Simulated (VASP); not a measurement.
# CsHfAs (P4/nmm) in VASP: single point with PBE

Aim: the single point of CsHfAs with PBE.

Everything below comes from runs of VASP 6.6.1. Logs are shortened: lines on timing, memory, paths and dates and some standing lists are left out, and cuts for length are marked.

## Step 1: The cell of the first run

Symmetry: P4/nmm, No. 129, tetragonal system. Conventional cell: a = 4.811 Å, b = 4.811 Å, c = 8.095 Å, α = 90.00°, β = 90.00°, γ = 90.00°. Within 3.9 Å of As (site symmetry 4mm) lie 4 Hf at 2.96 Å and 5 Cs at 3.46 to 3.60 Å. Within 3.9 Å of Hf (site symmetry -4m2) lie 4 As at 2.96 Å and 4 Hf at 3.40 Å and 4 Cs at 3.78 Å. Cs (site symmetry 4mm) has 6 As at 3.46 to 4.64 Å and 4 Hf at 3.78 Å and 8 Cs at 4.09 to 4.81 Å within 4.9 Å.

## Step 2: Single point, PBE

Contents of INCAR:

```
ALGO = Normal
EDIFF = 1E-6
ENCUT = 500
GGA = PE
GGA_COMPAT = False
ISIF = 2
ISMEAR = -1
LASPH = True
LCHARG = False
LREAL = False
LWAVE = False
NBANDS = 33
NELM = 120
PREC = Accurate
SIGMA = 0.0384
```

Contents of KPOINTS:

```
k-points
0
Gamma
  7 7 4
```

Contents of POSCAR:

```
CsHfAs
1.0
    4.8111190000      0.0000000000      0.0000000000
    0.0000000000      4.8111190000      0.0000000000
    0.0000000000      0.0000000000      8.0951710000
As Hf Cs
2 2 2
Direct
    0.0000000000      0.5000000000      0.2130000000
    0.5000000000      0.0000000000      0.7870000000
    0.0000000000      0.0000000000      0.0000000000
    0.5000000000      0.5000000000      0.0000000000
    0.0000000000      0.5000000000      0.6400000000
    0.5000000000      0.0000000000      0.3600000000
```

Potentials or basis: VASP PAW PBE potentials, release 64 (As, Hf_pv, Cs_sv).

On the command line:

```
> cat potpaw_PBE.64/As/POTCAR potpaw_PBE.64/Hf_pv/POTCAR potpaw_PBE.64/Cs_sv/POTCAR > POTCAR
> mpirun -np 1 vasp_std > vasp.out
```

OUTCAR:

```text
EDIFF = 1E-6
   ENCUT = 500
   GGA = PE
   ISIF = 2
   ISMEAR = -1
   LASPH = True
   LREAL = False
   NELM = 120
   PREC = Accurate

 ion  position               nearest neighbor table
   1  0.000  0.500  0.213-   3 2.96   4 2.96   3 2.96   4 2.96
   2  0.500  0.000  0.787-   3 2.96   4 2.96   4 2.96   3 2.96
   3  0.000  0.000  0.000-   1 2.96   2 2.96   1 2.96   2 2.96   4 3.40   4 3.40   4 3.40   4 3.40

   4  0.500  0.500  0.000-   1 2.96   2 2.96   2 2.96   1 2.96   3 3.40   3 3.40   3 3.40   3 3.40

   5  0.000  0.500  0.640-
   6  0.500  0.000  0.360-

  LATTYP: Found a simple tetragonal cell.
 ALAT       =     4.8111190000
 C/A-ratio  =     1.6825962941

  Lattice vectors:

 A1 = (   4.8111190000,   0.0000000000,   0.0000000000)
 A2 = (   0.0000000000,   4.8111190000,   0.0000000000)
 A3 = (   0.0000000000,   0.0000000000,   8.0951710000)

Analysis of symmetry for initial positions (statically):
=====================================================================
 Subroutine PRICEL returns:
 Original cell was already a primitive cell.

 Routine SETGRP: Setting up the symmetry group for a
 simple tetragonal supercell.

 Subroutine GETGRP returns: Found 16 space group operations
 (whereof  8 operations were pure point group operations)
 out of a pool of 16 trial point group operations.

The static configuration has the point symmetry D_2d.
 The point group associated with its full space group is D_4h.

Analysis of symmetry for dynamics (positions and initial velocities):
=====================================================================
 Subroutine PRICEL returns:
 Original cell was already a primitive cell.

 Routine SETGRP: Setting up the symmetry group for a
 simple tetragonal supercell.

 Subroutine GETGRP returns: Found 16 space group operations
 (whereof  8 operations were pure point group operations)
 out of a pool of 16 trial point group operations.

The dynamic configuration has the point symmetry D_2d.
 The point group associated with its full space group is D_4h.

 Subroutine INISYM returns: Found 16 space group operations
 (whereof  8 operations are pure point group operations),
 and found     1 'primitive' translations

----------------------------------------------------------------------------------------

                                     Primitive cell

  volume of cell :     187.3778

  direct lattice vectors                    reciprocal lattice vectors
     4.811119000  0.000000000  0.000000000     0.207851853  0.000000000  0.000000000
     0.000000000  4.811119000  0.000000000     0.000000000  0.207851853  0.000000000
     0.000000000  0.000000000  8.095171000     0.000000000  0.000000000  0.123530436

  length of vectors
     4.811119000  4.811119000  8.095171000     0.207851853  0.207851853  0.123530436

  position of ions in fractional coordinates (direct lattice)
     0.000000000  0.500000000  0.213000000
     0.500000000  0.000000000  0.787000000
     0.000000000  0.000000000  0.000000000
     0.500000000  0.500000000  0.000000000
     0.000000000  0.500000000  0.640000000
     0.500000000  0.000000000  0.360000000

  ion indices of the primitive-cell ions
   primitive index   ion index
                 1           1
                 2           2
                 3           3
                 4           4
                 5           5
                 6           6

----------------------------------------------------------------------------------------

 KPOINTS: k-points

Automatic generation of k-mesh.
 Grid dimensions read from file:
 generate k-points for:    7    7    4

 Generating k-lattice:

  Cartesian coordinates                     Fractional coordinates (reciprocal lattice)
     0.029693122  0.000000000  0.000000000     0.142857143  0.000000000  0.000000000
     0.000000000  0.029693122  0.000000000     0.000000000  0.142857143  0.000000000
     0.000000000  0.000000000  0.030882609     0.000000000  0.000000000  0.250000000

  Length of vectors
     0.029693122  0.029693122  0.030882609

  Shift w.r.t. Gamma in fractional coordinates (k-lattice)
     0.000000000  0.000000000  0.000000000

 Subroutine IBZKPT returns following result:
 ===========================================

 Found     30 irreducible k-points:

 Following reciprocal coordinates:
            Coordinates               Weight
  0.000000  0.000000  0.000000      1.000000
  0.142857  0.000000  0.000000      4.000000
  0.285714  0.000000  0.000000      4.000000
  0.428571  0.000000  0.000000      4.000000
  0.142857  0.142857  0.000000      4.000000
  0.285714  0.142857  0.000000      8.000000
[... 16 lines left out ...]
  0.285714  0.000000  0.500000      4.000000
  0.428571  0.000000  0.500000      4.000000
 [... further k-points ...]
   k-points           NKPTS =     30   k-points in BZ     NKDIM =     30   number of bands    NBANDS=     33
   number of dos      NEDOS =    301   number of ions     NIONS =      6
   total plane-waves  NPLWV =  77760
   dimension x,y,z NGX =    36 NGY =   36 NGZ =   60
   dimension x,y,z NGXF=    72 NGYF=   72 NGZF=  120
   ions per type =               2   2   2
   NGX,Y,Z   is equivalent  to a cutoff of  12.44, 12.44, 12.32 a.u.
   NGXF,Y,Z  is equivalent  to a cutoff of  24.88, 24.88, 24.64 a.u.
 SYSTEM =  unknown system
   PREC   = accura    normal or accurate (medium, high low for compatibility)
   ISTART =      0    job   : 0-new  1-cont  2-samecut
   ICHARG =      2    charge: 1-file 2-atom 10-const
   ISPIN  =      1    spin polarized calculation?
   LNONCOLLINEAR =      F non collinear calculations
   LSORBIT =      F    spin-orbit coupling
   LASPH  =      T    aspherical Exc in radial PAW
   ENCUT  =  500.0 eV  36.75 Ry    6.06 a.u.   8.77  8.77 14.76*2*pi/ulx,y,z
   NELM   =    120;   NELMIN=  2; NELMDL= -5     # of ELM steps
   EDIFF  = 0.1E-05   stopping-criterion for ELM
   LREAL  =      F    real-space projection
   EDIFFG = 0.1E-04   stopping-criterion for IOM
   NSW    =      0    number of steps for IOM
   IBRION =     -1    ionic relax: 0-MD 1-quasi-New 2-CG
   NFREE  =      0    steps in history (QN), initial steepest desc. (CG)
   ISIF   =      2    stress and relaxation
   ISYM   =      2    0-nonsym 1-usesym 2-fastsym
   POTIM  = 0.5000    time-step for ionic-motion
   TEBEG  =    0.0;   TEEND  =   0.0 temperature during run
   PSTRESS=    0.0 pullay stress
   NELECT =      48.0000    total number of electrons
   NUPDOWN=      -1.0000    fix difference up-down
   EMIN   =  10.00;   EMAX   =-10.00  energy-range for DOS
   EFERMI =   0.00;   METHOD = LEGACY
   ISMEAR =    -1;   SIGMA  =   0.04  broadening in eV -4-tet -1-fermi 0-gaus
   EFERMI_NEDOS =   21; number of points for ismear=-14 and -15
   IALGO  =     38    algorithm
   IMIX   =      4    mixing-type and parameters
     AMIX     =   0.40;   BMIX     =  1.00
     AMIX_MAG =   1.60;   BMIX_MAG =  1.00
  volume/ion in A,a.u.               =      31.23       210.75
  Fermi-wavevector in a.u.,A,eV,Ry     =   1.039719  1.964783 14.708100  1.081015
  Thomas-Fermi vector in A             =   2.174262
   LORBIT       =      0    0 simple, 1 ext, 2 COOP (PROOUT), +10 PAW based schemes
   GGA     = PE    functional components
   LHFCALC =     F    Hartree Fock is set to
   AEXX    =    0.0000 exact exchange contribution
   IVDW    =     0    specifies the selected vdW correction
   LEPSILON=     F    determine dielectric tensor
   LRPA    =     F    only Hartree local field effects (RPA)
 non-spin polarized calculation
  energy-cutoff  :      500.00
  volume of cell :      187.38
 maximum number of plane-waves:      4789
 NGX is ok and might be reduce to    36

 number of electron      48.0000004 magnetization

 Free energy of the ion-electron system (eV)
  ---------------------------------------------------
  ext. energy  EPLUGINS =         0.00000000
  ---------------------------------------------------
  free energy    TOTEN  =       -31.84754742 eV

  energy without entropy =      -31.80841775  energy(sigma->0) =      -31.82798258

 E-fermi :   4.0074     XC(G=0):  -9.2795

 val. band max:        4.0072218442   @ k =   0.4286   0.2857   0.2500
 cond. band min:       4.0101996356   @ k =   0.4286   0.0000   0.0000
 fundamental gap:      0.0029777914
 Fermi energy:         4.0074074353

 k-point     1 :       0.0000    0.0000    0.0000
  band No.  band energies     occupation
      1     -27.6597      2.00000
      2     -27.6155      2.00000
      3     -27.4631      2.00000
      4     -27.4631      2.00000
      5     -27.2830      2.00000
      6     -27.2830      2.00000
[... 25 lines left out ...]
     32       6.8433      0.00000
     33       6.8433      0.00000

 k-point     2 :       0.1429    0.0000    0.0000
  band No.  band energies     occupation
      1     -27.6575      2.00000
      2     -27.6176      2.00000
      3     -27.4552      2.00000
      4     -27.4542      2.00000
      5     -27.2930      2.00000
      6     -27.2920      2.00000
[... 25 lines left out ...]
     32       6.7453      0.00000
     33       6.8839      0.00000

 k-point     3 :       0.2857    0.0000    0.0000
  band No.  band energies     occupation
      1     -27.6511      2.00000
      2     -27.6235      2.00000
      3     -27.4325      2.00000
      4     -27.4295      2.00000
      5     -27.3203      2.00000
      6     -27.3172      2.00000
[... 25 lines left out ...]
     32       6.3962      0.00000
     33       6.8645      0.00000

 k-point     4 :       0.4286    0.0000    0.0000
  band No.  band energies     occupation
      1     -27.6420      2.00000
      2     -27.6322      2.00000
      3     -27.3983      2.00000
      4     -27.3936      2.00000
      5     -27.3583      2.00000
      6     -27.3536      2.00000
[... 673 lines left out ...]
     32       6.3158      0.00000
     33       6.4226      0.00000

 k-point    23 :       0.2857    0.0000    0.5000
  band No.  band energies     occupation
      1     -27.6511      2.00000
      2     -27.6235      2.00000
      3     -27.4325      2.00000
      4     -27.4295      2.00000
      5     -27.3203      2.00000
      6     -27.3172      2.00000
[... 25 lines left out ...]
     32       6.3151      0.00000
     33       6.4599      0.00000

 k-point    24 :       0.4286    0.0000    0.5000
  band No.  band energies     occupation
      1     -27.6420      2.00000
      2     -27.6322      2.00000
      3     -27.3983      2.00000
      4     -27.3936      2.00000
      5     -27.3583      2.00000
      6     -27.3536      2.00000
[... 25 lines left out ...]
     32       6.1522      0.00000
     33       6.7469      0.00000

 [... further k-points ...]

------------------------ aborting loop because EDIFF is reached ----------------------------------------

  FORCE on cell =-STRESS in cart. coord.  units (eV):
  Direction    XX          YY          ZZ          XY          YZ          ZX
  --------------------------------------------------------------------------------------
  -------------------------------------------------------------------------------------
  Total       -6.5366978     -6.5366978      2.1431666      0.0000000      0.0000000      0.0000000
  in kB      -55.8921438    -55.8921438     18.3251814      0.0000000      0.0000000      0.0000000
  external PRESSURE =     -31.1530354 kB  Pullay stress =       0.0000000 kB

 VOLUME and BASIS-vectors are now :
 -----------------------------------------------------------------------------
  energy-cutoff  :      500.00
  volume of cell :      187.38
      direct lattice vectors                 reciprocal lattice vectors
     4.811119000  0.000000000  0.000000000     0.207851853  0.000000000  0.000000000
     0.000000000  4.811119000  0.000000000     0.000000000  0.207851853  0.000000000
     0.000000000  0.000000000  8.095171000     0.000000000  0.000000000  0.123530436

 POSITION                                       TOTAL-FORCE (eV/Angst)
 -----------------------------------------------------------------------------------
      0.00000      2.40556      1.72427         0.000000     -0.000000     -2.297100
      2.40556      0.00000      6.37090         0.000000     -0.000000      2.297100
      0.00000      0.00000      0.00000         0.000000      0.000000      0.000000
      2.40556      2.40556      0.00000        -0.000000     -0.000000      0.000000
      0.00000      2.40556      5.18091         0.000000      0.000000     -0.506570
      2.40556      0.00000      2.91426         0.000000     -0.000000      0.506570
 -----------------------------------------------------------------------------------
    total drift:                                0.000000      0.000000     -0.000000

  FREE ENERGIE OF THE ION-ELECTRON SYSTEM (eV)
  ---------------------------------------------------
  free  energy   TOTEN  =       -31.8475474177 eV

  energy  without entropy=      -31.8084177456  energy(sigma->0) =      -31.82798258
```

It took 2.7 min on 1 thread of Intel Xeon 8481C, shared host; peak memory 0.37 GiB.

Results:

* Free energy: -31.8475 eV
* Pressure: -3.1 GPa
* Largest force: 2.297 eV/Å
* Band gap on the k mesh: zero (bands 24 and 25 overlap by 0.40 eV)

Forces on the atoms (eV/Å):
```
As   0.000  0.000 -2.297
As   0.000  0.000  2.297
Hf   0.000  0.000  0.000
Hf   0.000  0.000  0.000
Cs   0.000  0.000 -0.507
Cs   0.000  0.000  0.507
```

Stress tensor (GPa, compression positive):
```
-5.59  0.00  0.00
 0.00 -5.59  0.00
 0.00  0.00  1.83
```

Caveat: the stress differs along the axes, from -6 to 2 GPa; spin-orbit coupling is left out, which moves the levels of the heavy elements; forces of over 1 eV/Å act on the atoms, so gaps and moduli don't describe the material at rest.
